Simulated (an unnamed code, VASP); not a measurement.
# One calculation of KF, two programs

The input POSCAR:

```
KF
1.0
    4.4850022171      0.0000000000      0.0000000000
   -2.2425011086      3.8841258561      0.0000000000
    0.0000000000      0.0000000000      5.2712956397
K F
2 2
Direct
    0.3333333333      0.6666666667     -0.0625000000
    0.6666666667      0.3333333333      0.4375000000
    0.3333333333      0.6666666667      0.4375000000
    0.6666666667      0.3333333333      0.9375000000
```

The input INCAR.step1:

```
PREC     = Accurate       # precision mode
ENCUT    = 520            # plane-wave cutoff, eV
EDIFF    = 1E-5           # SCF threshold, eV
ISMEAR   = 0              # smearing method
SIGMA    = 0.01           # smearing width, eV
LREAL    = F              # projectors in reciprocal space
LASPH    = T              # aspherical terms in the spheres
NELM     = 120            # most SCF steps
ALGO     = Normal         # electronic algorithm
ISIF     = 2              # what is computed and relaxed
LWAVE    = T              # write WAVECAR
LCHARG   = F              # write CHGCAR
GGA      = PE             # functional
NBANDS   = 24             # bands
GGA_COMPAT= F
```

INCAR.step2

```
PREC     = Accurate       # precision mode
ENCUT    = 520            # plane-wave cutoff, eV
EDIFF    = 1E-6           # SCF threshold, eV
ISMEAR   = 0              # smearing method
SIGMA    = 0.01           # smearing width, eV
LREAL    = F              # projectors in reciprocal space
LASPH    = T              # aspherical terms in the spheres
NELM     = 120            # most SCF steps
ALGO     = Normal         # electronic algorithm
ISIF     = 2              # what is computed and relaxed
LWAVE    = F              # write WAVECAR
LCHARG   = F              # write CHGCAR
GGA      = PE             # functional
LHFCALC  = T              # exact exchange
AEXX     = 0.2            # exact-exchange fraction
HFSCREEN = 0.1            # screening, 1/A
PRECFOCK = Normal       
ISTART   = 1            
NBANDS   = 24             # bands
GGA_COMPAT= F
```

KPOINTS

```
regular mesh
0
Gamma
  6 6 2
```

Input for the unnamed code:

```yaml
crystal:
  lattice:
    - [4.4850022171, 0.0, 0.0]
    - [-2.2425011086, 3.8841258561, 0.0]
    - [0.0, 0.0, 5.2712956397]
  atoms:
    - { symbol: K, position: [0.3333333333, 0.6666666667, -0.0625] }
    - { symbol: K, position: [0.6666666667, 0.3333333333, 0.4375] }
    - { symbol: F, position: [0.3333333333, 0.6666666667, 0.4375] }
    - { symbol: F, position: [0.6666666667, 0.3333333333, 0.9375] }
kpoints:
  mp_grid: { grid: [6, 6, 2] }
hamiltonian:
  xc: { exchange: pbe, correlation: pbe, exx: { coeff: 0.2, omega: 0.1 } }
scf:
  occupations: { method: fixed }
  n_extra_bands: 5
output:
  forces: true
  stress: true
  eigenvalues: true
```

Alike in both runs: task single point; functional PBE-based screened hybrid with a share of 0.2 of exact exchange and HFSCREEN = 0.1; k mesh 6 × 6 × 2; no spin polarisation.

|  | VASP | unnamed code |
| --- | --- | --- |
| version | VASP 6.6.1 | unnamed code |
| potentials or method | VASP PAW PBE potentials, release 64 (K_sv, F) | plane waves |
| plane-wave cutoff (eV) | 520 | 420 |
| occupations | gaussian, width 0.01 eV | fixed |
| valence electrons in the cell | 32 | 32 |

|  | VASP | unnamed code | unnamed code less VASP |
| --- | --- | --- | --- |
| gap on the k mesh at the Fermi level (eV) | 7.18 | 7.19 | +0.012 |
| pressure (GPa) | 0.9 | 0.8 | -0.08 |
| traceless stress, the component that is largest in VASP (GPa) | 0.27 | 0.28 | +0.010 |

VASP's potentials were made for PBE, not for PBE-based screened hybrid. The unnamed code's warnings: stress exchange threshold loose, stress scf threshold loose.

The k mesh is coarse, so the values compare programs but aren't converged.

Cost of the runs:

- unnamed code: 13 s of wall time on 4 threads of an Arm Neoverse V1, started by `dft run input.yaml --threads 4 --pin off --max-ram 3686MiB --backend cpu --events-out ev --progress --plain --runs-dir out`.

Each run was timed once on a host shared with other jobs, which can slow it. A run may also have computed things that aren't shown. The unnamed code was a development build.
